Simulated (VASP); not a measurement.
# WC (P-6m2) in VASP: notebook

WC is run at these levels: PBEsol; tasks: single point.

All numbers are computed with VASP 6.6.1; they aren't measurements. Logs are shortened: lines on timing, memory, paths and dates and some standing lists are left out, and cuts for length are marked.

### 1 The cell of the first run

Symmetry: P-6m2, No. 187, hexagonal system. Conventional cell: a = 2.875 Å, b = 2.875 Å, c = 2.899 Å, α = 90.00°, β = 90.00°, γ = 120.00°. Within 2.9 Å of W (site symmetry -6m2) lie 6 C at 2.20 Å and 8 W at 2.87 to 2.90 Å. Within 2.9 Å of C (site symmetry -6m2) lie 6 W at 2.20 Å and 8 C at 2.87 to 2.90 Å.

### 2 Single point, PBEsol

The input, INCAR:

```
SYSTEM = WC
PREC = Accurate ; ENCUT = 600
EDIFF = 1E-6 ; ISMEAR = -1
SIGMA = 0.1 ; LREAL = .False.
LASPH = .True. ; NELM = 120
ALGO = Normal ; ISIF = 2
LWAVE = .False. ; LCHARG = .True.
GGA = PS ; LELF = .True.
LVHAR = .True. ; NBANDS = 16
GGA_COMPAT = .False.
```

The input, KPOINTS:

```
Automatic mesh
0
Gamma
  12 12 11
  0 0 0
```

The input, POSCAR:

```
WC
1.0
    2.8749051064      0.0000000000      0.0000000000
   -1.4374525532      2.4897410177      0.0000000000
    0.0000000000      0.0000000000      2.8992904474
W C
1 1
Direct
    0.0000000000      0.0000000000      0.0000000000
    0.6666666667      0.3333333333      0.5000000000
```

Potentials or basis: VASP PAW PBE potentials, release 64 (W_sv, C).

Started as:

```console
$ cat potpaw_PBE.64/W_sv/POTCAR potpaw_PBE.64/C/POTCAR > POTCAR
$ mpirun -np 1 vasp_std > vasp.out
```

OUTCAR:

```text
SYSTEM = WC
   PREC = Accurate
   ENCUT = 600
   EDIFF = 1E-6
   ISMEAR = -1
   LREAL = .False.
   LASPH = .True.
   NELM = 120
   ISIF = 2
   GGA = PS

 ion  position               nearest neighbor table
   1  0.000  0.000  0.000-   2 2.20   2 2.20   2 2.20   2 2.20   2 2.20   2 2.20
   2  0.667  0.333  0.500-   1 2.20   1 2.20   1 2.20   1 2.20   1 2.20   1 2.20

  LATTYP: Found a hexagonal cell.
 ALAT       =     2.8749051064
 C/A-ratio  =     1.0084821377

  Lattice vectors:

 A1 = (   2.8749051064,   0.0000000000,   0.0000000000)
 A2 = (  -1.4374525532,   2.4897410177,   0.0000000000)
 A3 = (   0.0000000000,   0.0000000000,   2.8992904474)

Analysis of symmetry for initial positions (statically):
=====================================================================
 Subroutine PRICEL returns:
 Original cell was already a primitive cell.

 Routine SETGRP: Setting up the symmetry group for a
 hexagonal supercell.

 Subroutine GETGRP returns: Found 12 space group operations
 (whereof 12 operations were pure point group operations)
 out of a pool of 24 trial point group operations.

The static configuration has the point symmetry D_3h.

Analysis of symmetry for dynamics (positions and initial velocities):
=====================================================================
 Subroutine PRICEL returns:
 Original cell was already a primitive cell.

 Routine SETGRP: Setting up the symmetry group for a
 hexagonal supercell.

 Subroutine GETGRP returns: Found 12 space group operations
 (whereof 12 operations were pure point group operations)
 out of a pool of 24 trial point group operations.

The dynamic configuration has the point symmetry D_3h.

 Subroutine INISYM returns: Found 12 space group operations
 (whereof 12 operations are pure point group operations),
 and found     1 'primitive' translations

----------------------------------------------------------------------------------------

                                     Primitive cell

  volume of cell :      20.7525

  direct lattice vectors                    reciprocal lattice vectors
     2.874905106  0.000000000  0.000000000     0.347837568  0.200824100  0.000000000
    -1.437452553  2.489741018  0.000000000     0.000000000  0.401648201  0.000000000
     0.000000000  0.000000000  2.899290447     0.000000000  0.000000000  0.344911977

  length of vectors
     2.874905106  2.874905247  2.899290447     0.401648220  0.401648201  0.344911977

  position of ions in fractional coordinates (direct lattice)
     0.000000000  0.000000000  0.000000000
     0.666666667  0.333333333  0.500000000

  ion indices of the primitive-cell ions
   primitive index   ion index
                 1           1
                 2           2

----------------------------------------------------------------------------------------

 KPOINTS: Automatic mesh

Automatic generation of k-mesh.
 Grid dimensions read from file:
 generate k-points for:   12   12   11

 Generating k-lattice:

  Cartesian coordinates                     Fractional coordinates (reciprocal lattice)
     0.028986464  0.016735342  0.000000000     0.083333333 -0.000000000  0.000000000
     0.000000000  0.033470683  0.000000000     0.000000000  0.083333333  0.000000000
     0.000000000  0.000000000  0.031355634     0.000000000  0.000000000  0.090909091

  Length of vectors
     0.033470685  0.033470683  0.031355634

  Shift w.r.t. Gamma in fractional coordinates (k-lattice)
     0.000000000  0.000000000  0.000000000

 Subroutine IBZKPT returns following result:
 ===========================================

 Found    114 irreducible k-points:

 Following reciprocal coordinates:
            Coordinates               Weight
  0.000000  0.000000  0.000000      1.000000
  0.083333 -0.000000  0.000000      6.000000
  0.166667 -0.000000  0.000000      6.000000
  0.250000 -0.000000  0.000000      6.000000
  0.333333  0.000000  0.000000      6.000000
  0.416667  0.000000  0.000000      6.000000
[... 16 lines left out ...]
  0.250000 -0.000000  0.090909     12.000000
  0.333333  0.000000  0.090909     12.000000
 [... further k-points ...]
   k-points           NKPTS =    114   k-points in BZ     NKDIM =    114   number of bands    NBANDS=     16
   number of dos      NEDOS =    301   number of ions     NIONS =      2
   total plane-waves  NPLWV =  13824
   dimension x,y,z NGX =    24 NGY =   24 NGZ =   24
   dimension x,y,z NGXF=    48 NGYF=   48 NGZF=   48
   ions per type =               1   1
   NGX,Y,Z   is equivalent  to a cutoff of  13.88, 13.88, 13.76 a.u.
   NGXF,Y,Z  is equivalent  to a cutoff of  27.76, 27.76, 27.52 a.u.
 SYSTEM =  WC
   PREC   = accura    normal or accurate (medium, high low for compatibility)
   ISTART =      0    job   : 0-new  1-cont  2-samecut
   ICHARG =      2    charge: 1-file 2-atom 10-const
   ISPIN  =      1    spin polarized calculation?
   LNONCOLLINEAR =      F non collinear calculations
   LSORBIT =      F    spin-orbit coupling
   LASPH  =      T    aspherical Exc in radial PAW
   ENCUT  =  600.0 eV  44.10 Ry    6.64 a.u.   5.74  5.74  5.79*2*pi/ulx,y,z
   NELM   =    120;   NELMIN=  2; NELMDL= -5     # of ELM steps
   EDIFF  = 0.1E-05   stopping-criterion for ELM
   LREAL  =      F    real-space projection
   EDIFFG = 0.1E-04   stopping-criterion for IOM
   NSW    =      0    number of steps for IOM
   IBRION =     -1    ionic relax: 0-MD 1-quasi-New 2-CG
   NFREE  =      0    steps in history (QN), initial steepest desc. (CG)
   ISIF   =      2    stress and relaxation
   ISYM   =      2    0-nonsym 1-usesym 2-fastsym
   POTIM  = 0.5000    time-step for ionic-motion
   TEBEG  =    0.0;   TEEND  =   0.0 temperature during run
   PSTRESS=    0.0 pullay stress
   NELECT =      18.0000    total number of electrons
   NUPDOWN=      -1.0000    fix difference up-down
   EMIN   =  10.00;   EMAX   =-10.00  energy-range for DOS
   EFERMI =   0.00;   METHOD = LEGACY
   ISMEAR =    -1;   SIGMA  =   0.10  broadening in eV -4-tet -1-fermi 0-gaus
   EFERMI_NEDOS =   21; number of points for ismear=-14 and -15
   IALGO  =     38    algorithm
   IMIX   =      4    mixing-type and parameters
     AMIX     =   0.40;   BMIX     =  1.00
     AMIX_MAG =   1.60;   BMIX_MAG =  1.00
  volume/ion in A,a.u.               =      10.38        70.02
  Fermi-wavevector in a.u.,A,eV,Ry     =   1.561262  2.950358 33.164743  2.437540
  Thomas-Fermi vector in A             =   2.664353
   LORBIT       =      0    0 simple, 1 ext, 2 COOP (PROOUT), +10 PAW based schemes
   GGA     = PS    functional components
   LHFCALC =     F    Hartree Fock is set to
   AEXX    =    0.0000 exact exchange contribution
   IVDW    =     0    specifies the selected vdW correction
   LEPSILON=     F    determine dielectric tensor
   LRPA    =     F    only Hartree local field effects (RPA)
 non-spin polarized calculation
  energy-cutoff  :      600.00
  volume of cell :       20.75
 maximum number of plane-waves:       708
 NGX is ok and might be reduce to    24

 number of electron      17.9999998 magnetization

 Free energy of the ion-electron system (eV)
  ---------------------------------------------------
  ext. energy  EPLUGINS =         0.00000000
  ---------------------------------------------------
  free energy    TOTEN  =       -23.87009564 eV

  energy without entropy =      -23.86236473  energy(sigma->0) =      -23.86623019

 E-fermi :  10.9402     XC(G=0): -13.9355

 val. band max:       10.8900233402   @ k =   0.4167   0.1667   0.0000
 cond. band min:      11.0429428009   @ k =   0.0833   0.0833   0.4545
 fundamental gap:      0.1529194607
 Fermi energy:        10.9402118519

 k-point     1 :       0.0000    0.0000    0.0000
  band No.  band energies     occupation
      1     -63.0121      2.00000
      2     -27.0688      2.00000
      3     -26.8466      2.00000
      4     -26.8466      2.00000
      5      -3.4847      2.00000
      6       6.5372      2.00000
[... 8 lines left out ...]
     15      25.0486      0.00000
     16      27.8801      0.00000

 k-point     2 :       0.0833   -0.0000    0.0000
  band No.  band energies     occupation
      1     -63.0077      2.00000
      2     -27.0603      2.00000
      3     -26.9102      2.00000
      4     -26.8609      2.00000
      5      -3.2974      2.00000
      6       6.6355      2.00000
[... 8 lines left out ...]
     15      24.7582      0.00000
     16      28.2750      0.00000

 k-point     3 :       0.1667   -0.0000    0.0000
  band No.  band energies     occupation
      1     -62.9954      2.00000
      2     -27.0812      2.00000
      3     -27.0371      2.00000
      4     -26.8999      2.00000
      5      -2.7683      2.00000
      6       6.3992      2.00000
[... 8 lines left out ...]
     15      24.5213      0.00000
     16      29.1646      0.00000

 k-point     4 :       0.2500   -0.0000    0.0000
  band No.  band energies     occupation
      1     -62.9786      2.00000
      2     -27.3082      2.00000
      3     -27.0052      2.00000
      4     -26.9526      2.00000
      5      -1.9886      2.00000
      6       5.5618      2.00000
[... 8 lines left out ...]
     15      25.0338      0.00000
     16      28.7313      0.00000

 k-point     5 :       0.3333    0.0000    0.0000
  band No.  band energies     occupation
      1     -62.9617      2.00000
      2     -27.5283      2.00000
      3     -27.0048      2.00000
      4     -26.9732      2.00000
      5      -1.1020      2.00000
      6       4.7625      2.00000
[... 8 lines left out ...]
     15      25.9912      0.00000
     16      27.9003      0.00000

 k-point     6 :       0.4167    0.0000    0.0000
  band No.  band energies     occupation
      1     -62.9494      2.00000
      2     -27.6854      2.00000
      3     -27.0427      2.00000
      4     -26.9496      2.00000
      5      -0.3279      2.00000
      6       4.1761      2.00000
[... 8 lines left out ...]
     15      24.5966      0.00000
     16      28.6620      0.00000

 k-point     7 :       0.5000   -0.0000    0.0000
  band No.  band energies     occupation
      1     -62.9449      2.00000
      2     -27.7421      2.00000
      3     -27.0565      2.00000
      4     -26.9409      2.00000
      5       0.0031      2.00000
      6       3.9440      2.00000
[... 8 lines left out ...]
     15      23.7079      0.00000
     16      29.3310      0.00000

 k-point     8 :       0.0833    0.0833    0.0000
  band No.  band energies     occupation
      1     -62.9993      2.00000
      2     -27.0444      2.00000
      3     -27.0242      2.00000
      4     -26.8909      2.00000
      5      -2.9387      2.00000
      6       6.5756      2.00000
[... 8 lines left out ...]
     15      24.5434      0.00000
     16      28.8846      0.00000

 k-point     9 :       0.1667    0.0833    0.0000
  band No.  band energies     occupation
      1     -62.9847      2.00000
      2     -27.2147      2.00000
      3     -27.0169      2.00000
      4     -26.9452      2.00000
      5      -2.2806      2.00000
      6       5.9068      2.00000
[... 8 lines left out ...]
     15      24.7222      0.00000
     16      28.7300      0.00000
[... 172 lines left out ...]
 k-point    19 :       0.3333    0.3333    0.0000
  band No.  band energies     occupation
      1     -62.9364      2.00000
      2     -27.5028      2.00000
      3     -27.4486      2.00000
      4     -26.9249      2.00000
      5       0.8136      2.00000
      6       4.4426      2.00000
[... 8 lines left out ...]
     15      26.3588      0.00000
     16      26.4040      0.00000

 k-point    20 :       0.0000    0.0000    0.0909
  band No.  band energies     occupation
      1     -63.0097      2.00000
      2     -27.1205      2.00000
      3     -26.8423      2.00000
      4     -26.8423      2.00000
      5      -3.2900      2.00000
      6       6.3901      2.00000
[... 8 lines left out ...]
     15      25.4801      0.00000
     16      27.9220      0.00000

 k-point    21 :       0.0833   -0.0000    0.0909
  band No.  band energies     occupation
      1     -63.0052      2.00000
      2     -27.1117      2.00000
      3     -26.9056      2.00000
      4     -26.8566      2.00000
      5      -3.1078      2.00000
      6       6.5091      2.00000
[... 8 lines left out ...]
     15      24.9496      0.00000
     16      28.2600      0.00000

 k-point    22 :       0.1667   -0.0000    0.0909
  band No.  band energies     occupation
      1     -62.9930      2.00000
      2     -27.0916      2.00000
      3     -27.0720      2.00000
      4     -26.8954      2.00000
      5      -2.5947      2.00000
      6       6.4406      2.00000
[... 8 lines left out ...]
     15      24.3945      0.00000
     16      28.9624      0.00000

 k-point    23 :       0.2500   -0.0000    0.0909
  band No.  band energies     occupation
      1     -62.9762      2.00000
      2     -27.3026      2.00000
      3     -27.0540      2.00000
      4     -26.9480      2.00000
      5      -1.8438      2.00000
      6       5.6047      2.00000
[... 8 lines left out ...]
     15      24.6729      0.00000
     16      28.5982      0.00000

 k-point    24 :       0.3333    0.0000    0.0909
  band No.  band energies     occupation
      1     -62.9593      2.00000
      2     -27.5217      2.00000
      3     -27.0209      2.00000
      4     -27.0000      2.00000
      5      -0.9969      2.00000
      6       4.7517      2.00000
[... 8 lines left out ...]
     15      25.3918      0.00000
     16      27.8992      0.00000

 [... further k-points ...]

------------------------ aborting loop because EDIFF is reached ----------------------------------------

  FORCE on cell =-STRESS in cart. coord.  units (eV):
  Direction    XX          YY          ZZ          XY          YZ          ZX
  --------------------------------------------------------------------------------------
  -------------------------------------------------------------------------------------
  Total        0.6102890      0.6102891     -2.5504847     -0.0000000     -0.0000000     -0.0000000
  in kB       47.1168998     47.1169060   -196.9082414     -0.0000000     -0.0000000     -0.0000000
  external PRESSURE =     -34.2248119 kB  Pullay stress =       0.0000000 kB

 VOLUME and BASIS-vectors are now :
 -----------------------------------------------------------------------------
  energy-cutoff  :      600.00
  volume of cell :       20.75
      direct lattice vectors                 reciprocal lattice vectors
     2.874905106  0.000000000  0.000000000     0.347837568  0.200824100  0.000000000
    -1.437452553  2.489741018  0.000000000     0.000000000  0.401648201  0.000000000
     0.000000000  0.000000000  2.899290447     0.000000000  0.000000000  0.344911977

 POSITION                                       TOTAL-FORCE (eV/Angst)
 -----------------------------------------------------------------------------------
      0.00000      0.00000      0.00000         0.000000      0.000000      0.000000
      1.43745      0.82991      1.44965        -0.000000      0.000000      0.000000
 -----------------------------------------------------------------------------------
    total drift:                               -0.000000      0.000000      0.000000

  FREE ENERGIE OF THE ION-ELECTRON SYSTEM (eV)
  ---------------------------------------------------
  free  energy   TOTEN  =       -23.8700956430 eV

  energy  without entropy=      -23.8623647322  energy(sigma->0) =      -23.86623019
```

Run time: 32 s. Hardware: 1 thread of Intel Xeon (Emerald Rapids), shared host; peak memory 0.17 GiB.

Results:

* Free energy: -23.8701 eV
* Pressure: -3.4 GPa
* Band gap on the k mesh: zero (bands 9 and 10 overlap by 1.09 eV)

Stress tensor (GPa, compression positive):
```
  4.71   0.00   0.00
  0.00   4.71   0.00
  0.00   0.00 -19.69
```

Caveat: the stress differs along the axes, from -20 to 5 GPa; the PAW data sets were made with another functional, which shifts forces and pressure a little; spin-orbit coupling is left out, which moves the levels of the heavy elements.

### 3 Single point, PBEsol

The input, INCAR:

```
SYSTEM = WC
PREC = Accurate
ENCUT = 600
EDIFF = 1E-6
ISMEAR = -1
SIGMA = 0.1
LREAL = .FALSE.
LASPH = .TRUE.
NELM = 120
ALGO = Normal
ISIF = 2
LWAVE = .FALSE.
LCHARG = .FALSE.
GGA = PS
NBANDS = 16
GGA_COMPAT = .FALSE.
```

The input, KPOINTS:

```
Automatic mesh
0
G
  12 12 11
  0 0 0
```

The input, POSCAR:

```
WC
1.0
    2.9395312368      0.0000000000      0.0000000000
   -1.4697656184      2.5457088921      0.0000000000
    0.0000000000      0.0000000000      2.7732089556
W C
1 1
Direct
    0.0000000000      0.0000000000      0.0000000000
    0.6666666667      0.3333333333      0.5000000000
```

Potentials or basis: VASP PAW PBE potentials, release 64 (W_sv, C).

Started as:

```console
$ cat potpaw_PBE.64/W_sv/POTCAR potpaw_PBE.64/C/POTCAR > POTCAR
$ mpirun -np 1 vasp_std > vasp.out
```

OUTCAR:

```text
SYSTEM = WC
   PREC = Accurate
   ENCUT = 600
   EDIFF = 1E-6
   ISMEAR = -1
   LREAL = .FALSE.
   LASPH = .TRUE.
   NELM = 120
   ISIF = 2
   GGA = PS

 ion  position               nearest neighbor table
   1  0.000  0.000  0.000-   2 2.19   2 2.19   2 2.19   2 2.19   2 2.19   2 2.19
   2  0.667  0.333  0.500-   1 2.19   1 2.19   1 2.19   1 2.19   1 2.19   1 2.19

  LATTYP: Found a hexagonal cell.
 ALAT       =     2.9395312368
 C/A-ratio  =     0.9434187740

  Lattice vectors:

[... 642 lines left out ...]

------------------------ aborting loop because EDIFF is reached ----------------------------------------

  FORCE on cell =-STRESS in cart. coord.  units (eV):
  Direction    XX          YY          ZZ          XY          YZ          ZX
  --------------------------------------------------------------------------------------
  -------------------------------------------------------------------------------------
  Total       -1.1242953     -1.1242955      2.0609799     -0.0000000      0.0000000      0.0000000
  in kB      -86.8003705    -86.8003818    159.1163917     -0.0000000      0.0000000      0.0000000
  external PRESSURE =      -4.8281202 kB  Pullay stress =       0.0000000 kB

 VOLUME and BASIS-vectors are now :
 -----------------------------------------------------------------------------
  energy-cutoff  :      600.00
  volume of cell :       20.75
      direct lattice vectors                 reciprocal lattice vectors
     2.939531237  0.000000000  0.000000000     0.340190295  0.196408946  0.000000000
    -1.469765618  2.545708892  0.000000000     0.000000000  0.392817892  0.000000000
     0.000000000  0.000000000  2.773208956     0.000000000  0.000000000  0.360593095

 POSITION                                       TOTAL-FORCE (eV/Angst)
 -----------------------------------------------------------------------------------
      0.00000      0.00000      0.00000        -0.000000      0.000000      0.000000
      1.46977      0.84857      1.38660         0.000000      0.000000      0.000000
 -----------------------------------------------------------------------------------
    total drift:                                0.000000      0.000001      0.000000

  FREE ENERGIE OF THE ION-ELECTRON SYSTEM (eV)
  ---------------------------------------------------
  free  energy   TOTEN  =       -23.8710965150 eV

  energy  without entropy=      -23.8604173988  energy(sigma->0) =      -23.86575696
```

stdout:

```text
POSCAR found type information on POSCAR W C
 POSCAR found :  2 types and       2 ions
 scaLAPACK will be used
 -----------------------------------------------------------------------------
|                                                                             |
|                                                                             |
|     You enforced a specific xc type in the INCAR file but a different       |
|     I HOPE YOU KNOW WHAT YOU ARE DOING!                                     |
|                                                                             |
 -----------------------------------------------------------------------------

 LDA part: xc-table for (Slater+PW92), standard interpolation
 POSCAR, INCAR and KPOINTS ok, starting setup
 FFT: planning ... GRIDC
 FFT: planning ... GRID_SOFT
 FFT: planning ... GRID
 WAVECAR not read
 entering main loop
```

Wall time 20 s (1 thread of Intel Xeon (Emerald Rapids), shared host); peak memory 0.17 GiB.

What came out:

```
Free energy            : -23.8711 eV
Pressure               : -0.5 GPa
Band gap on the k mesh : zero (bands 9 and 10 overlap by 1.47 eV)
```

Stress tensor (GPa, compression positive):
```
-8.68  0.00  0.00
 0.00 -8.68  0.00
 0.00  0.00 15.91
```

Caveat: the stress differs along the axes, from -9 to 16 GPa; the PAW data sets were made with another functional, which shifts forces and pressure a little; spin-orbit coupling is left out, which moves the levels of the heavy elements.

(Continued in part 2 of 2.)

The gap in the log of VASP goes by the Fermi energy; the results here count the filled bands.